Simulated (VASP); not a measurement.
# Sc (Fd-3m) in VASP: notebook

Sc is run at these levels: PBE; tasks: single point.

Everything below comes from runs of VASP 6.6.1. Logs are shortened: lines on timing, memory, paths and dates and some standing lists are left out, and cuts for length are marked.

**1. The cell of the first run**

Symmetry: Fd-3m, No. 227, cubic system. The conventional cell has a = 6.534 Å, b = 6.534 Å, c = 6.534 Å, α = 90.00°, β = 90.00°, γ = 90.00°. Within 3.7 Å of Sc (site symmetry -43m) lie 4 Sc at 2.83 Å.

This isn't the form of Sc at room conditions, which is hcp.

**2. Single point, PBE**

INCAR

```
PREC = Accurate ; ENCUT = 520
EDIFF = 1E-7 ; ISMEAR = -1
SIGMA = 0.08 ; LREAL = False
LASPH = True ; NELM = 100
ALGO = Normal ; ISIF = 2
LWAVE = False ; LCHARG = False
GGA = PE ; NBANDS = 18
```

KPOINTS

```
regular mesh
0
Gamma
  12 12 12
```

POSCAR

```
Sc
1.0
    0.0000000000      3.2670260426      3.2670260426
    3.2670260426      0.0000000000      3.2670260426
    3.2670260426      3.2670260426      0.0000000000
Sc
2
Direct
   -0.1250000000     -0.1250000000     -0.1250000000
    0.1250000000      0.1250000000      0.1250000000
```

Potentials or basis: VASP PAW PBE potentials, release 64 (Sc_sv).

Run with:

```bash
> cat potpaw_PBE.64/Sc_sv/POTCAR > POTCAR
> mpirun -np 1 vasp_std > vasp.out
```

OUTCAR:

```text
PREC = Accurate
   ENCUT = 520
   EDIFF = 1E-7
   ISMEAR = -1
   LREAL = False
   LASPH = True
   NELM = 100
   ISIF = 2
   GGA = PE

 ion  position               nearest neighbor table
   1  0.875  0.875  0.875-   2 2.83   2 2.83   2 2.83   2 2.83
   2  0.125  0.125  0.125-   1 2.83   1 2.83   1 2.83   1 2.83

  LATTYP: Found a face centered cubic cell.
 ALAT       =     6.5340520852

  Lattice vectors:

 A1 = (   0.0000000000,   3.2670260426,   3.2670260426)
 A2 = (   3.2670260426,   0.0000000000,   3.2670260426)
 A3 = (   3.2670260426,   3.2670260426,   0.0000000000)

Analysis of symmetry for initial positions (statically):
=====================================================================
 Subroutine PRICEL returns:
 Original cell was already a primitive cell.

 Routine SETGRP: Setting up the symmetry group for a
 face centered cubic supercell.

 Subroutine GETGRP returns: Found 48 space group operations
 (whereof 12 operations were pure point group operations)
 out of a pool of 48 trial point group operations.

The static configuration has the point symmetry D_3d.
 The point group associated with its full space group is O_h .

Analysis of symmetry for dynamics (positions and initial velocities):
=====================================================================
 Subroutine PRICEL returns:
 Original cell was already a primitive cell.

 Routine SETGRP: Setting up the symmetry group for a
 face centered cubic supercell.

 Subroutine GETGRP returns: Found 48 space group operations
 (whereof 12 operations were pure point group operations)
 out of a pool of 48 trial point group operations.

The dynamic configuration has the point symmetry D_3d.
 The point group associated with its full space group is O_h .

 Subroutine INISYM returns: Found 48 space group operations
 (whereof 12 operations are pure point group operations),
 and found     1 'primitive' translations

----------------------------------------------------------------------------------------

                                     Primitive cell

  volume of cell :      69.7409

  direct lattice vectors                    reciprocal lattice vectors
     0.000000000  3.267026043  3.267026043    -0.153044388  0.153044388  0.153044388
     3.267026043  0.000000000  3.267026043     0.153044388 -0.153044388  0.153044388
     3.267026043  3.267026043  0.000000000     0.153044388  0.153044388 -0.153044388

  length of vectors
     4.620272538  4.620272538  4.620272538     0.265080655  0.265080655  0.265080655

  position of ions in fractional coordinates (direct lattice)
     0.875000000  0.875000000  0.875000000
     0.125000000  0.125000000  0.125000000

  ion indices of the primitive-cell ions
   primitive index   ion index
                 1           1
                 2           2

----------------------------------------------------------------------------------------

 KPOINTS: regular mesh

Automatic generation of k-mesh.
 Grid dimensions read from file:
 generate k-points for:   12   12   12

 Generating k-lattice:

  Cartesian coordinates                     Fractional coordinates (reciprocal lattice)
    -0.012753699  0.012753699  0.012753699     0.083333333  0.000000000  0.000000000
     0.012753699 -0.012753699  0.012753699     0.000000000  0.083333333  0.000000000
     0.012753699  0.012753699 -0.012753699     0.000000000  0.000000000  0.083333333

  Length of vectors
     0.022090055  0.022090055  0.022090055

  Shift w.r.t. Gamma in fractional coordinates (k-lattice)
     0.000000000  0.000000000  0.000000000

 Subroutine IBZKPT returns following result:
 ===========================================

 Found     72 irreducible k-points:

 Following reciprocal coordinates:
            Coordinates               Weight
  0.000000  0.000000  0.000000      1.000000
  0.083333  0.000000  0.000000      8.000000
  0.166667  0.000000  0.000000      8.000000
  0.250000  0.000000  0.000000      8.000000
  0.333333  0.000000  0.000000      8.000000
  0.416667  0.000000  0.000000      8.000000
[... 16 lines left out ...]
  0.500000  0.166667  0.000000     24.000000
 -0.416667  0.166667  0.000000     24.000000
 [... further k-points ...]
   k-points           NKPTS =     72   k-points in BZ     NKDIM =     72   number of bands    NBANDS=     18
   number of dos      NEDOS =    301   number of ions     NIONS =      2
   total plane-waves  NPLWV =  46656
   dimension x,y,z NGX =    36 NGY =   36 NGZ =   36
   dimension x,y,z NGXF=    72 NGYF=   72 NGZF=   72
   ions per type =               2
   NGX,Y,Z   is equivalent  to a cutoff of  12.95, 12.95, 12.95 a.u.
   NGXF,Y,Z  is equivalent  to a cutoff of  25.91, 25.91, 25.91 a.u.
 SYSTEM =  unknown system
   PREC   = accura    normal or accurate (medium, high low for compatibility)
   ISTART =      0    job   : 0-new  1-cont  2-samecut
   ICHARG =      2    charge: 1-file 2-atom 10-const
   ISPIN  =      1    spin polarized calculation?
   LNONCOLLINEAR =      F non collinear calculations
   LSORBIT =      F    spin-orbit coupling
   LASPH  =      T    aspherical Exc in radial PAW
   ENCUT  =  520.0 eV  38.22 Ry    6.18 a.u.   8.59  8.59  8.59*2*pi/ulx,y,z
   NELM   =    100;   NELMIN=  2; NELMDL= -5     # of ELM steps
   EDIFF  = 0.1E-06   stopping-criterion for ELM
   LREAL  =      F    real-space projection
   EDIFFG = 0.1E-05   stopping-criterion for IOM
   NSW    =      0    number of steps for IOM
   IBRION =     -1    ionic relax: 0-MD 1-quasi-New 2-CG
   NFREE  =      0    steps in history (QN), initial steepest desc. (CG)
   ISIF   =      2    stress and relaxation
   ISYM   =      2    0-nonsym 1-usesym 2-fastsym
   POTIM  = 0.5000    time-step for ionic-motion
   TEBEG  =    0.0;   TEEND  =   0.0 temperature during run
   PSTRESS=    0.0 pullay stress
   NELECT =      22.0000    total number of electrons
   NUPDOWN=      -1.0000    fix difference up-down
   EMIN   =  10.00;   EMAX   =-10.00  energy-range for DOS
   EFERMI =   0.00;   METHOD = LEGACY
   ISMEAR =    -1;   SIGMA  =   0.08  broadening in eV -4-tet -1-fermi 0-gaus
   EFERMI_NEDOS =   21; number of points for ismear=-14 and -15
   IALGO  =     38    algorithm
   IMIX   =      4    mixing-type and parameters
     AMIX     =   0.40;   BMIX     =  1.00
     AMIX_MAG =   1.60;   BMIX_MAG =  1.00
  volume/ion in A,a.u.               =      34.87       235.32
  Fermi-wavevector in a.u.,A,eV,Ry     =   1.114431  2.105969 16.897839  1.241956
  Thomas-Fermi vector in A             =   2.251026
   LORBIT       =      0    0 simple, 1 ext, 2 COOP (PROOUT), +10 PAW based schemes
   GGA     = PE    functional components
   LHFCALC =     F    Hartree Fock is set to
   AEXX    =    0.0000 exact exchange contribution
   IVDW    =     0    specifies the selected vdW correction
   LEPSILON=     F    determine dielectric tensor
   LRPA    =     F    only Hartree local field effects (RPA)
 non-spin polarized calculation
  energy-cutoff  :      520.00
  volume of cell :       69.74
 maximum number of plane-waves:      1899
   NGX = 17   NGY = 17   NGZ = 17

 number of electron      21.9999993 magnetization

 Free energy of the ion-electron system (eV)
  ---------------------------------------------------
  ext. energy  EPLUGINS =         0.00000000
  ---------------------------------------------------
  free energy    TOTEN  =        -8.57659870 eV

  energy without entropy =       -8.45570548  energy(sigma->0) =       -8.51615209

 E-fermi :   1.7031     XC(G=0):  -8.3669

 val. band max:        1.7026385453   @ k =   0.5000   0.0000   0.0000
 cond. band min:       1.7155418612   @ k =   0.3333   0.3333   0.0000
 fundamental gap:      0.0129033160
 Fermi energy:         1.7030707064

 k-point     1 :       0.0000    0.0000    0.0000
  band No.  band energies     occupation
      1     -48.2615      2.00000
      2     -48.0574      2.00000
      3     -27.0242      2.00000
      4     -27.0242      2.00000
      5     -27.0242      2.00000
      6     -26.6475      2.00000
[... 10 lines left out ...]
     17       3.2787      0.00000
     18       5.0857      0.00000

 k-point     2 :       0.0833    0.0000    0.0000
  band No.  band energies     occupation
      1     -48.2589      2.00000
      2     -48.0600      2.00000
      3     -27.0274      2.00000
      4     -27.0274      2.00000
      5     -27.0239      2.00000
      6     -26.6484      2.00000
[... 10 lines left out ...]
     17       3.2724      0.00000
     18       5.0796      0.00000

 k-point     3 :       0.1667    0.0000    0.0000
  band No.  band energies     occupation
      1     -48.2515      2.00000
      2     -48.0675      2.00000
      3     -27.0357      2.00000
      4     -27.0357      2.00000
      5     -27.0231      2.00000
      6     -26.6509      2.00000
[... 10 lines left out ...]
     17       3.2788      0.00000
     18       5.0570      0.00000

 k-point     4 :       0.2500    0.0000    0.0000
  band No.  band energies     occupation
      1     -48.2402      2.00000
      2     -48.0789      2.00000
      3     -27.0466      2.00000
      4     -27.0466      2.00000
      5     -27.0221      2.00000
      6     -26.6541      2.00000
[... 375 lines left out ...]
      4     -27.0765      2.00000
      5     -26.9713      2.00000
      6     -26.7064      2.00000
[... 10 lines left out ...]
     17       3.8100      0.00000
     18       4.5422      0.00000

 k-point    23 :       0.5000    0.1667    0.0000
  band No.  band energies     occupation
      1     -48.2039      2.00000
      2     -48.1155      2.00000
      3     -27.0958      2.00000
      4     -27.0783      2.00000
      5     -26.9673      2.00000
      6     -26.7106      2.00000
[... 10 lines left out ...]
     17       3.7958      0.00000
     18       4.6803      0.00000

 k-point    24 :      -0.4167    0.1667    0.0000
  band No.  band energies     occupation
      1     -48.2024      2.00000
      2     -48.1170      2.00000
      3     -27.0994      2.00000
      4     -27.0748      2.00000
      5     -26.9692      2.00000
      6     -26.7087      2.00000
[... 10 lines left out ...]
     17       3.8220      0.00000
     18       4.5796      0.00000

 [... further k-points ...]

------------------------ aborting loop because EDIFF is reached ----------------------------------------

  FORCE on cell =-STRESS in cart. coord.  units (eV):
  Direction    XX          YY          ZZ          XY          YZ          ZX
  --------------------------------------------------------------------------------------
  -------------------------------------------------------------------------------------
  Total        0.0131353      0.0131353      0.0131353      0.0000000     -0.0000000     -0.0000000
  in kB        0.3017609      0.3017609      0.3017609      0.0000000     -0.0000000     -0.0000000
  external PRESSURE =       0.3017609 kB  Pullay stress =       0.0000000 kB

 VOLUME and BASIS-vectors are now :
 -----------------------------------------------------------------------------
  energy-cutoff  :      520.00
  volume of cell :       69.74
      direct lattice vectors                 reciprocal lattice vectors
     0.000000000  3.267026043  3.267026043    -0.153044388  0.153044388  0.153044388
     3.267026043  0.000000000  3.267026043     0.153044388 -0.153044388  0.153044388
     3.267026043  3.267026043  0.000000000     0.153044388  0.153044388 -0.153044388

 POSITION                                       TOTAL-FORCE (eV/Angst)
 -----------------------------------------------------------------------------------
      5.71730      5.71730      5.71730        -0.000000     -0.000000     -0.000000
      0.81676      0.81676      0.81676         0.000000      0.000000      0.000000
 -----------------------------------------------------------------------------------
    total drift:                                0.000000      0.000000      0.000000

  FREE ENERGIE OF THE ION-ELECTRON SYSTEM (eV)
  ---------------------------------------------------
  free  energy   TOTEN  =        -8.5765986997 eV

  energy  without entropy=       -8.4557054770  energy(sigma->0) =       -8.51615209
```

It took 1.7 min on 1 thread of Intel Xeon 8481C, shared host; peak memory 0.24 GiB.

What came out:

```yaml
Free_energy: -8.5766 eV
Pressure: 0.0 GPa
Band_gap_on_the_k_mesh: zero (bands 11 and 12 overlap by 0.69 eV)
```

**3. Single point, PBE (15.69 Å³/atom)**

This run uses another cell than the first one, of 15.69 Å³/atom.

INCAR

```
SYSTEM = Sc
PREC     = Accurate       ! precision mode
ENCUT    = 520            ! plane-wave cutoff, eV
EDIFF    = 1E-7           ! SCF threshold, eV
ISMEAR   = -1             ! smearing method
SIGMA    = 0.08           ! smearing width, eV
LREAL    = .FALSE.        ! projectors in reciprocal space
LASPH    = .TRUE.         ! aspherical terms in the spheres
NELM     = 80             ! most SCF steps
ALGO     = Normal         ! electronic algorithm
ISIF     = 2              ! what is computed and relaxed
LWAVE    = .FALSE.        ! write WAVECAR
LCHARG   = .FALSE.        ! write CHGCAR
GGA      = PE             ! functional
NBANDS   = 18             ! bands
```

KPOINTS

```
regular mesh
0
G
  12 12 12
  0 0 0
```

POSCAR

```
Sc
1.0
    0.0000000000      2.5035528723      2.5035528723
    2.5035528723      0.0000000000      2.5035528723
    2.5035528723      2.5035528723      0.0000000000
Sc
2
Direct
   -0.1250000000     -0.1250000000     -0.1250000000
    0.1250000000      0.1250000000      0.1250000000
```

Potentials or basis: VASP PAW PBE potentials, release 64 (Sc_sv).

Run with:

```bash
> cat potpaw_PBE.64/Sc_sv/POTCAR > POTCAR
> mpirun -np 1 vasp_std > vasp.out
```

Wall time 46 s (1 thread of Intel Xeon 8481C, shared host); peak memory 0.17 GiB.

Results (log left out):

```
Free energy            : -6.8489 eV
Pressure               : 31.1 GPa
Band gap on the k mesh : zero (bands 11 and 12 overlap by 1.43 eV)
```

Levels at points of the mesh, in eV from the Fermi level:
```tsv
k point	band 9	band 10	band 11	band 12	band 13	band 14
(0.00, 0.00, 0.00)	-5.23	-1.41	-1.41	0.42	0.42	0.42
(0.50, 0.00, 0.00)	-2.46	-1.33	-1.33	-0.94	0.03	0.03
(0.50, 0.50, 0.00)	-3.36	-3.36	0.13	0.13	2.31	2.31
```

Caveat: the cell stands under pressure.

The gap in the log of VASP goes by the Fermi energy; the results here count the filled bands.